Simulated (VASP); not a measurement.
# TePt (R-3m) in VASP: single point with LDA

Aim: the single point of TePt with LDA.

Program: VASP 6.6.1. These are calculated values, not measurements. Logs are shortened: lines on timing, memory, paths and dates and some standing lists are left out, and cuts for length are marked.

## Step 1: The cell of the first run

Symmetry: R-3m, No. 166, trigonal system. The conventional cell has a = 3.935 Å, b = 3.935 Å, c = 19.686 Å, α = 90.00°, β = 90.00°, γ = 120.00°. Within 3.6 Å of Te (site symmetry 3m) lie 6 Pt at 2.58 to 3.50 Å and 3 Te at 3.50 Å. Within 3.6 Å of Pt (site symmetry 3m) lie 6 Te at 2.58 to 3.50 Å and 3 Pt at 2.69 Å.

## Step 2: Single point, LDA

INCAR reads:

```
SYSTEM = TePt
  PREC = Accurate
  ENCUT = 520
  EDIFF = 1E-6
  ISMEAR = 0
  SIGMA = 0.15
  LREAL = .False.
  LASPH = .True.
  NELM = 60
  ALGO = Normal
  ISIF = 2
  LWAVE = .False.
  LCHARG = .False.
  NBANDS = 24
```

KPOINTS reads:

```
Automatic mesh
0
Gamma
  12 12 12
  0 0 0
```

POSCAR reads:

```
TePt
1.0
    1.9674785033      1.1359242435      6.5619220406
   -1.9674785033      1.1359242435      6.5619220406
    0.0000000000     -2.2718484870      6.5619220406
Te Pt
2 2
Direct
    0.5989427129      0.5989427129      0.5989427129
    0.4010572871      0.4010572871      0.4010572871
    0.8699224754      0.8699224754      0.8699224754
    0.1300775246      0.1300775246      0.1300775246
```

Potentials or basis: VASP PAW LDA potentials, release 64 (Te, Pt).

Command:

```
$ cat potpaw_LDA.64/Te/POTCAR potpaw_LDA.64/Pt/POTCAR > POTCAR
$ mpirun -np 1 vasp_std > vasp.out
```

OUTCAR:

```text
SYSTEM = TePt
   PREC = Accurate
   ENCUT = 520
   EDIFF = 1E-6
   ISMEAR = 0
   LREAL = .False.
   LASPH = .True.
   NELM = 60
   ISIF = 2

 ion  position               nearest neighbor table
   1  0.599  0.599  0.599-   3 2.58   3 2.58   3 2.58   2 3.50   2 3.50   2 3.50   4 3.50   4 3.50
                             4 3.50
   2  0.401  0.401  0.401-   4 2.58   4 2.58   4 2.58   1 3.50   1 3.50   1 3.50   3 3.50   3 3.50
                             3 3.50
   3  0.870  0.870  0.870-   1 2.58   1 2.58   1 2.58   4 2.69   4 2.69   4 2.69   2 3.50   2 3.50
                             2 3.50
   4  0.130  0.130  0.130-   2 2.58   2 2.58   2 2.58   3 2.69   3 2.69   3 2.69   1 3.50   1 3.50
                             1 3.50

  LATTYP: Found a trigonal (rhomboedric) cell.
 ALAT       =     6.9440705940
 COS(alpha) =     0.8394457770

  Lattice vectors:

 A1 = (   1.9674785033,   1.1359242435,   6.5619220406)
 A2 = (  -1.9674785033,   1.1359242435,   6.5619220406)
 A3 = (   0.0000000000,  -2.2718484870,   6.5619220406)

Analysis of symmetry for initial positions (statically):
=====================================================================
 Subroutine PRICEL returns:
 Original cell was already a primitive cell.

 Routine SETGRP: Setting up the symmetry group for a
 trigonal (rhombohedral) supercell.

 Subroutine GETGRP returns: Found 12 space group operations
 (whereof 12 operations were pure point group operations)
 out of a pool of 12 trial point group operations.

The static configuration has the point symmetry D_3d.

Analysis of symmetry for dynamics (positions and initial velocities):
=====================================================================
 Subroutine PRICEL returns:
 Original cell was already a primitive cell.

 Routine SETGRP: Setting up the symmetry group for a
 trigonal (rhombohedral) supercell.

 Subroutine GETGRP returns: Found 12 space group operations
 (whereof 12 operations were pure point group operations)
 out of a pool of 12 trial point group operations.

The dynamic configuration has the point symmetry D_3d.

 Subroutine INISYM returns: Found 12 space group operations
 (whereof 12 operations are pure point group operations),
 and found     1 'primitive' translations

----------------------------------------------------------------------------------------

                                     Primitive cell

  volume of cell :      87.9917

[... 91 lines left out ...]
   NELM   =     60;   NELMIN=  2; NELMDL= -5     # of ELM steps
   EDIFF  = 0.1E-05   stopping-criterion for ELM
   LREAL  =      F    real-space projection
   EDIFFG = 0.1E-04   stopping-criterion for IOM
   NSW    =      0    number of steps for IOM
   IBRION =     -1    ionic relax: 0-MD 1-quasi-New 2-CG
   NFREE  =      0    steps in history (QN), initial steepest desc. (CG)
   ISIF   =      2    stress and relaxation
   ISYM   =      2    0-nonsym 1-usesym 2-fastsym
   POTIM  = 0.5000    time-step for ionic-motion
   TEBEG  =    0.0;   TEEND  =   0.0 temperature during run
   PSTRESS=    0.0 pullay stress
   NELECT =      32.0000    total number of electrons
   NUPDOWN=      -1.0000    fix difference up-down
   EMIN   =  10.00;   EMAX   =-10.00  energy-range for DOS
   EFERMI =   0.00;   METHOD = LEGACY
   ISMEAR =     0;   SIGMA  =   0.15  broadening in eV -4-tet -1-fermi 0-gaus
   EFERMI_NEDOS =   21; number of points for ismear=-14 and -15
   IALGO  =     38    algorithm
   IMIX   =      4    mixing-type and parameters
     AMIX     =   0.40;   BMIX     =  1.00
     AMIX_MAG =   1.60;   BMIX_MAG =  1.00
  volume/ion in A,a.u.               =      22.00       148.45
  Fermi-wavevector in a.u.,A,eV,Ry     =   1.168542  2.208224 18.578619  1.365490
  Thomas-Fermi vector in A             =   2.305027
   LORBIT       =      0    0 simple, 1 ext, 2 COOP (PROOUT), +10 PAW based schemes
   GGA     = CA    functional components
   LHFCALC =     F    Hartree Fock is set to
   AEXX    =    0.0000 exact exchange contribution
   IVDW    =     0    specifies the selected vdW correction
   LEPSILON=     F    determine dielectric tensor
   LRPA    =     F    only Hartree local field effects (RPA)
 non-spin polarized calculation
 Gauss-broadening in eV      SIGMA  =   0.15
  energy-cutoff  :      520.00
  volume of cell :       87.99
 maximum number of plane-waves:      2403
 NGX is ok and might be reduce to    54

 number of electron      31.9999999 magnetization

 Free energy of the ion-electron system (eV)
  ---------------------------------------------------
  ext. energy  EPLUGINS =         0.00000000
  ---------------------------------------------------
  free energy    TOTEN  =       -24.03842566 eV

  energy without entropy =      -24.01883570  energy(sigma->0) =      -24.02863068

 E-fermi :   8.7150     XC(G=0): -11.2582

 val. band max:        8.6956280614   @ k =  -0.3333   0.4167   0.0833
 cond. band min:       8.7301160583   @ k =   0.4167   0.4167   0.1667
 fundamental gap:      0.0344879969
 Fermi energy:         8.7149960670

 k-point     1 :       0.0000    0.0000    0.0000
  band No.  band energies     occupation
      1      -4.8175      2.00000
      2      -3.1254      2.00000
      3       1.7081      2.00000
      4       3.0447      2.00000
      5       3.0447      2.00000
      6       3.7702      2.00000
[... 637 lines left out ...]
     23      16.4050      0.00000
     24      18.0510      0.00000

 [... further k-points ...]

------------------------ aborting loop because EDIFF is reached ----------------------------------------

  FORCE on cell =-STRESS in cart. coord.  units (eV):
  Direction    XX          YY          ZZ          XY          YZ          ZX
  --------------------------------------------------------------------------------------
  -------------------------------------------------------------------------------------
  Total        0.1690071      0.1690071      0.1102004      0.0000000     -0.0000000      0.0000000
  in kB        3.0773286      3.0773286      2.0065601      0.0000000     -0.0000000      0.0000000
  external PRESSURE =       2.7204058 kB  Pullay stress =       0.0000000 kB

 VOLUME and BASIS-vectors are now :
 -----------------------------------------------------------------------------
  energy-cutoff  :      520.00
  volume of cell :       87.99
      direct lattice vectors                 reciprocal lattice vectors
     1.967478503  1.135924244  6.561922041     0.254132383  0.146723400  0.050798125
    -1.967478503  1.135924244  6.561922041    -0.254132383  0.146723400  0.050798125
     0.000000000 -2.271848487  6.561922041     0.000000000 -0.293446799  0.050798125

 POSITION                                       TOTAL-FORCE (eV/Angst)
 -----------------------------------------------------------------------------------
      0.00000      0.00000     11.79065         0.000000     -0.000000      0.041378
      0.00000      0.00000      7.89512         0.000000      0.000000     -0.041378
      0.00000      0.00000     17.12509         0.000000      0.000000      0.012586
      0.00000      0.00000      2.56068         0.000000      0.000000     -0.012586
 -----------------------------------------------------------------------------------
    total drift:                               -0.000000      0.000000     -0.000000

  FREE ENERGIE OF THE ION-ELECTRON SYSTEM (eV)
  ---------------------------------------------------
  free  energy   TOTEN  =       -24.0384256574 eV

  energy  without entropy=      -24.0188357035  energy(sigma->0) =      -24.02863068
```

stdout:

```text
POSCAR found type information on POSCAR TePt
 POSCAR found :  2 types and       4 ions
 scaLAPACK will be used
 LDA part: xc-table for (Slater(with rela. corr.)+CA(PZ))
 , standard interpolation
 POSCAR, INCAR and KPOINTS ok, starting setup
 FFT: planning ... GRIDC
 FFT: planning ... GRID_SOFT
 FFT: planning ... GRID
 WAVECAR not read
 entering main loop
```

Run time: 19 min. Hardware: 1 thread of Intel Xeon Platinum 8259CL at 2.50GHz (Skylake/Cascade Lake), shared host; peak memory 0.57 GiB.

Results:

| Property | Result |
| --- | --- |
| Free energy | -24.0384 eV |
| Pressure | 0.3 GPa |
| Largest force | 0.041 eV/Å |
| Band gap on the k mesh | zero (bands 16 and 17 overlap by 2.67 eV) |

Forces in eV/Å, atoms in the order of the input:
```
Te   0.000  0.000  0.041
Te   0.000  0.000 -0.041
Pt   0.000  0.000  0.013
Pt   0.000  0.000 -0.013
```

Stress tensor (GPa, compression positive):
```
0.31 0.00 0.00
0.00 0.31 0.00
0.00 0.00 0.20
```

Levels at points of the mesh, in eV from the Fermi level:
| k point | band 12 | band 13 | band 14 | band 15 | band 16 | band 17 | band 18 | band 19 | band 20 | band 21 |
| --- | --- | --- | --- | --- | --- | --- | --- | --- | --- | --- |
| (0.00, 0.00, 0.00) | -1.96 | -1.74 | 0.64 | 0.64 | 0.98 | 1.28 | 2.95 | 2.95 | 4.63 | 6.19 |
| (0.50, 0.00, 0.00) | -2.58 | -2.54 | -2.01 | -1.84 | -1.04 | 0.36 | 1.34 | 2.01 | 3.90 | 4.83 |
| (0.50, 0.50, 0.00) | -2.53 | -2.50 | -1.82 | -1.78 | -1.40 | -1.12 | 2.67 | 4.00 | 4.84 | 5.58 |
| (0.50, 0.50, 0.50) | -1.94 | -1.68 | -1.67 | 1.27 | 1.27 | 1.93 | 1.93 | 3.62 | 4.65 | 4.76 |

Caveat: spin-orbit coupling is left out, which moves the levels of the heavy elements.

The gap in the log of VASP goes by the Fermi energy; the results here count the filled bands.